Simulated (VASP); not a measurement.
# Se (P3_121) in VASP: a series of runs, part 2 of 2

VASP 6.6.1. The steps go on from the part before.

### 3 Single point, PBEsol+D3(BJ)

Contents of INCAR:

```
SYSTEM = Se
PREC = Accurate
ENCUT = 520
EDIFF = 1E-7
ISMEAR = 0
SIGMA = 0.03
LREAL = .False.
LASPH = .True.
NELM = 100
ALGO = Normal
ISIF = 2
LWAVE = .False.
LCHARG = .True.
GGA = PS
IVDW = 12
LELF = .True.
LVHAR = .True.
NBANDS = 16
```

Contents of KPOINTS:

```
Automatic mesh
0
Gamma
  12 12 8
  0 0 0
```

Contents of POSCAR:

```
Se
1.0
    3.8854949922      0.0000000000      0.0000000000
   -1.9427474961      3.3649373695      0.0000000000
    0.0000000000      0.0000000000      5.1396971945
Se
3
Direct
    0.1967354469      0.0000000000      0.3333333333
    0.0000000000      0.1967354469      0.6666666667
    0.8032645531      0.8032645531      0.0000000000
```

Potentials or basis: VASP PAW PBE potentials, release 64 (Se).

Launch:

```sh
cat potpaw_PBE.64/Se/POTCAR > POTCAR
mpirun -np 1 vasp_std > vasp.out
```

It took 54 s on 1 thread of Intel Xeon 6975P-C (Granite Rapids), shared host; peak memory 0.26 GiB.

The run converged. Its results:

```yaml
Free_energy: -11.0485 eV
Pressure: 19.9 GPa
Largest_force: 4.797 eV/Å
Band_gap_on_the_k_mesh: zero (bands 9 and 10 overlap by 0.05 eV)
Dispersion_energy_per_atom: -0.337 eV
```

Forces on the atoms (eV/Å):
```
Se   4.797  0.000  0.000
Se  -2.398  4.154  0.000
Se  -2.398 -4.154  0.000
```

Stress tensor (GPa, compression positive):
```
13.19  0.00  0.00
 0.00 13.19  0.00
 0.00  0.00 33.24
```

Levels at points of the mesh, in eV from the Fermi level:
```
           k point  band 7  band 8  band 9  band 10  band 11  band 12
(0.00, 0.00, 0.00)   -2.67   -2.67   -0.42     2.18     2.18     3.61
(0.50, 0.00, 0.00)   -3.97   -2.77   -1.56     1.86     3.19     4.79
(0.00, 0.00, 0.50)   -2.20   -1.63   -1.63     0.15     2.23     2.23
(0.50, 0.00, 0.50)   -2.77   -2.25   -0.18     0.02     3.07     3.11
```

Caveat: the cell differs from its parent crystal (atoms shifted along a free coordinate, c/a of the conventional cell at fixed volume 1.3228); the stress differs along the axes, from 13 to 33 GPa; the PAW data sets were made with another functional, which shifts forces and pressure a little.

### 4 Single point, PBEsol+D3(BJ) (22.40 Å³/atom, c/a of the conventional cell at fixed volume 1.5873)

INCAR, as its differences from that of step 3:

```diff
@@ -3,3 +3,3 @@
 ENCUT = 520
-EDIFF = 1E-7
+EDIFF = 1E-6
 ISMEAR = 0
@@ -8,3 +8,3 @@
 LASPH = .True.
-NELM = 100
+NELM = 80
 ALGO = Normal
```

Contents of KPOINTS:

```
regular mesh
0
Gamma
  12 12 8
  0 0 0
```

Contents of POSCAR:

```
Se
1.0
    3.6564284101      0.0000000000      0.0000000000
   -1.8282142051      3.1665598903      0.0000000000
    0.0000000000      0.0000000000      5.8038488154
Se
3
Direct
    0.2610773134      0.0000000000      0.3333333333
    0.0000000000      0.2610773134      0.6666666667
    0.7389226866      0.7389226866      0.0000000000
```

Launch:

```sh
cat potpaw_PBE.64/Se/POTCAR > POTCAR
mpirun -np 1 vasp_std > vasp.out
```

Wall time 43 s (1 thread of Intel Xeon 6975P-C (Granite Rapids), shared host); peak memory 0.26 GiB.

The run converged. Its results:

| Property | Result |
| --- | --- |
| Free energy | -12.2318 eV |
| Pressure | -4.0 GPa |
| Largest force | 0.139 eV/Å |
| Band gap on the k mesh | zero (bands 9 and 10 overlap by 0.26 eV) |
| Dispersion energy per atom | -0.335 eV |

Forces on the atoms (eV/Å):
```
Se  -0.139  0.000  0.000
Se   0.069 -0.120  0.000
Se   0.069  0.120  0.000
```

Stress tensor (GPa, compression positive):
```
  0.20   0.00   0.00
  0.00   0.20   0.00
  0.00   0.00 -12.39
```

Levels at points of the mesh, in eV from the Fermi level:
```tsv
k point	band 7	band 8	band 9	band 10	band 11	band 12
(0.00, 0.00, 0.00)	-1.00	-1.00	0.01	1.30	1.30	3.12
(0.50, 0.00, 0.00)	-3.27	-0.96	-0.62	0.93	1.33	3.39
(0.00, 0.00, 0.50)	-0.75	-0.18	-0.18	1.04	1.62	1.62
(0.50, 0.00, 0.50)	-2.32	-2.09	-1.04	0.07	1.84	3.22
```

Caveat: the cell differs from its parent crystal (c/a of the conventional cell at fixed volume 1.5873); the stress differs along the axes, from -12 to 0 GPa; the PAW data sets were made with another functional, which shifts forces and pressure a little.

### 5 Single point, PBEsol+D3(BJ)

Contents of INCAR:

```
ALGO     = Normal         # electronic algorithm
EDIFF    = 1E-7           # SCF threshold, eV
ENCUT    = 520            # plane-wave cutoff, eV
GGA      = PS             # functional
ISIF     = 2              # what is computed and relaxed
ISMEAR   = 0              # smearing method
IVDW     = 12             # dispersion correction
LASPH    = T              # aspherical terms in the spheres
LCHARG   = F              # write CHGCAR
LREAL    = F              # projectors in reciprocal space
LWAVE    = F              # write WAVECAR
NBANDS   = 16             # bands
NELM     = 60             # most SCF steps
PREC     = Accurate       # precision mode
SIGMA    = 0.03           # smearing width, eV
```

Contents of KPOINTS:

```
k-points
0
Gamma
  12 12 8
```

Contents of POSCAR:

```
Se
1.0
    3.6564284101      0.0000000000      0.0000000000
   -1.8282142051      3.1665598903      0.0000000000
    0.0000000000      0.0000000000      5.8038488154
Se
3
Direct
    0.3039804700      0.0000000000      0.3333333333
    0.0000000000      0.3039804700      0.6666666667
    0.6960195300      0.6960195300      0.0000000000
```

Potentials or basis: VASP PAW PBE potentials, release 64 (Se).

Launch:

```sh
cat potpaw_PBE.64/Se/POTCAR > POTCAR
mpirun -np 1 vasp_std > vasp.out
```

OUTCAR:

```text
EDIFF = 1E-7
   ENCUT = 520
   GGA = PS
   ISIF = 2
   ISMEAR = 0
   IVDW = 12
   LASPH = T
   LREAL = F
   NELM = 60
   PREC = Accurate
 IVDW          = 12

 ion  position               nearest neighbor table
   1  0.304  0.000  0.333-   3 2.73   2 2.73
   2  0.000  0.304  0.667-   3 2.73   1 2.73
   3  0.696  0.696  0.000-   1 2.73   2 2.73

  LATTYP: Found a hexagonal cell.
 ALAT       =     3.6564284101
 C/A-ratio  =     1.5873000000

[... 650 lines left out ...]

 Edisp (eV)   -1.00523

 E8    (eV) :    -0.6340

  FORCE on cell =-STRESS in cart. coord.  units (eV):
  Direction    XX          YY          ZZ          XY          YZ          ZX
  --------------------------------------------------------------------------------------
  -------------------------------------------------------------------------------------
  Total      -1.39748    -1.39748    -5.93852     0.00000     0.00000     0.00000
  in kB     -33.31938   -33.31938  -141.58837     0.00000     0.00000     0.00000
  external pressure =      -69.41 kB  Pullay stress =        0.00 kB

 VOLUME and BASIS-vectors are now :
 -----------------------------------------------------------------------------
  energy-cutoff  :      520.00
  volume of cell :       67.20
      direct lattice vectors                 reciprocal lattice vectors
     3.656428410  0.000000000  0.000000000     0.273490928  0.157900061  0.000000000
    -1.828214205  3.166559890  0.000000000     0.000000000  0.315800122  0.000000000
     0.000000000  0.000000000  5.803848815     0.000000000  0.000000000  0.172299457

 POSITION                                       TOTAL-FORCE (eV/Angst)
 -----------------------------------------------------------------------------------
      1.11148      0.00000      1.93462        -0.371349     -0.000000     -0.000000
     -0.55574      0.96257      3.86923         0.185674     -0.321597      0.000000
      1.27247      2.20399      0.00000         0.185674      0.321597      0.000000
 -----------------------------------------------------------------------------------
    total drift:                                0.000000     -0.000000      0.000000

  FREE ENERGIE OF THE ION-ELECTRON SYSTEM (eV)
  ---------------------------------------------------
  free  energy   TOTEN  =       -12.0656149889 eV

  energy  without entropy=      -12.0648722796  energy(sigma->0) =      -12.06524363
```

It took 42 s on 1 thread of Intel Xeon 6975P-C (Granite Rapids), shared host; peak memory 0.26 GiB.

What came out:

```
Free energy                : -12.0656 eV
Pressure                   : -6.9 GPa
Largest force              : 0.371 eV/Å
Band gap on the k mesh     : zero (bands 9 and 10 overlap by 0.52 eV)
Dispersion energy per atom : -0.335 eV
```

Forces in eV/Å, atoms in the order of the input:
```
Se  -0.371  0.000  0.000
Se   0.186 -0.322  0.000
Se   0.186  0.322  0.000
```

Stress tensor (GPa, compression positive):
```
 -3.33   0.00   0.00
  0.00  -3.33   0.00
  0.00   0.00 -14.16
```

Caveat: the cell differs from its parent crystal (atoms shifted along a free coordinate, c/a of the conventional cell at fixed volume 1.5873); the stress differs along the axes, from -14 to -3 GPa; the PAW data sets were made with another functional, which shifts forces and pressure a little.

### 6 Summary

| cell | gap on the mesh (eV) | pressure (GPa) | largest force (eV/Å) |
| --- | --- | --- | --- |
| a = 3.803, b = 3.803, c = 5.366 Å, angles 90.0, 90.0, 120.0°, 3 atoms, atomic positions A | none | -5.2 | 0.55 |
| a = 3.885, b = 3.885, c = 5.140 Å, angles 90.0, 90.0, 120.0°, 3 atoms, atomic positions B | none | 19.9 | 4.80 |
| a = 3.656, b = 3.656, c = 5.804 Å, angles 90.0, 90.0, 120.0°, 3 atoms, atomic positions C | none | -4.0 | 0.14 |
| a = 3.656, b = 3.656, c = 5.804 Å, angles 90.0, 90.0, 120.0°, 3 atoms, atomic positions A | none | -6.9 | 0.37 |

Alike in all rows: task single point; level PBEsol+D3(BJ); potentials or basis VASP PAW PBE potentials, release 64 (Se); no spin polarisation; k mesh 12 × 12 × 8; cutoff (eV) 520; smearing gaussian 0.03 eV.

Caveats: the PAW data sets were made with another functional, which shifts forces and pressure a little; the cell stands under tension (at least some runs); the stress differs along the axes, from 13 to 33 GPa (at least some runs); the stress differs along the axes, from -12 to 0 GPa (at least some runs); the stress differs along the axes, from -14 to -3 GPa (at least some runs).

Absolute energies hang on the potentials; compare differences alone.
